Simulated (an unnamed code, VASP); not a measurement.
SnO: VASP beside the unnamed code

File INCAR:

```
SYSTEM = SnO
PREC     = Accurate       ! precision mode
ENCUT    = 520            ! plane-wave cutoff, eV
EDIFF    = 1E-6           ! SCF threshold, eV
ISMEAR   = 0              ! smearing method
SIGMA    = 0.05           ! smearing width, eV
LREAL    = .FALSE.        ! projectors in reciprocal space
LASPH    = .TRUE.         ! aspherical terms in the spheres
NELM     = 120            ! most SCF steps
ALGO     = Normal         ! electronic algorithm
ISIF     = 2              ! what is computed and relaxed
LWAVE    = .FALSE.        ! write WAVECAR
LCHARG   = .TRUE.         ! write CHGCAR
LDIPOL   = .TRUE.       
IDIPOL   = 3            
DIPOL    = 0.5 0.5 0.407
GGA      = PE             ! functional
IVDW     = 12             ! dispersion correction
LELF     = .TRUE.         ! ELF
LVHAR    = .TRUE.       
LVACPOTAV= .TRUE.       
NBANDS   = 50             ! bands
GGA_COMPAT= .FALSE.      
NELMDL   = -8
```

KPOINTS

```
regular mesh
0
G
  7 8 1
  0 0 0
```

The input POSCAR:

```
SnO
1.0
    3.9359997327      0.0000000000      0.0000000000
    0.0000000000      3.3769184774      0.0000000000
    0.0000000000      0.0000000000     22.8281215840
Sn O
4 4
Direct
    0.1287938813      0.2500000000      0.3138261186
    0.6287938813      0.7500000000      0.1971252862
    1.2954605480      0.9166666667      0.6167008324
    0.7954605480      0.4166666667      0.5000000000
    0.4312061187      0.7500000000      0.2846485793
   -0.0687938813      0.2500000000      0.2263028255
    0.9930483106      0.4166666667      0.5875232931
    1.4930483106      0.9166666667      0.5291775393
```

Input for the unnamed code:

```yaml
crystal:
  lattice:
    - [3.9359997327, 0.0, 0.0]
    - [0.0, 3.3769184774, 0.0]
    - [0.0, 0.0, 22.828121584]
  atoms:
    - { symbol: Sn, position: [0.1287938813, 0.25, 0.3138261186] }
    - { symbol: Sn, position: [0.6287938813, 0.75, 0.1971252862] }
    - { symbol: O, position: [0.4312061187, 0.75, 0.2846485793] }
    - { symbol: O, position: [-0.0687938813, 0.25, 0.2263028255] }
    - { symbol: Sn, position: [1.295460548, 0.9166666667, 0.6167008324] }
    - { symbol: Sn, position: [0.795460548, 0.4166666667, 0.5] }
    - { symbol: O, position: [0.9930483106, 0.4166666667, 0.5875232931] }
    - { symbol: O, position: [1.4930483106, 0.9166666667, 0.5291775393] }
basis:
  ecutwfc: 420
kpoints:
  mp_grid: { grid: [7, 8, 1] }
hamiltonian:
  xc: pbe
  pseudopotentials: { kind: paw, paw: { folder: soft_1 } }
  dispersion: d3bj
scf:
  occupations: { method: gaussian, width: 0.05 }
output:
  forces: true
  eigenvalues: true
efield:
  axis: 3
  dipole_correction: true
  ramp_width: 0.04
```

Alike in both runs: task single point; functional PBE; dispersion D3(BJ); k mesh 7 × 8 × 1; occupations gaussian, width 0.05 eV; no spin polarisation.

|  | VASP | unnamed code |
| --- | --- | --- |
| version | VASP 6.6.1 | unnamed code |
| potentials or method | VASP PAW PBE potentials, release 64 (Sn_d, O), cutoff 520 eV | scalar-relativistic, plane waves, PAW |
| valence electrons in the cell | 80 | 80 |

|  | VASP | unnamed code | unnamed code less VASP |
| --- | --- | --- | --- |
| gap on the k mesh at the Fermi level (eV) | 2.26 | 2.27 | +0.013 |
| least direct gap on the mesh (eV) | 2.36 | 2.38 | +0.014 |
| rms of the force components (eV/Å) | 0.045 | 0.015 | -0.0302 |

Cost of the runs:

|  | VASP | unnamed code |
| --- | --- | --- |
| wall time | not given | 24 s |
| run on | 1 core | 1 thread |
| processor | Intel Xeon 8259CL | Intel Xeon 6975P-C (Granite Rapids) |
| launch command | `mpirun -np 1 vasp_std > vasp.out` | `dft run input.yaml --threads 1 --pin off --max-ram 3072MiB --backend cpu --events-out ev --progress --plain --runs-dir out` |

Each run was timed once on a host shared with other jobs, which can slow it. A time includes anything else that the run computed. The unnamed code was a development build.
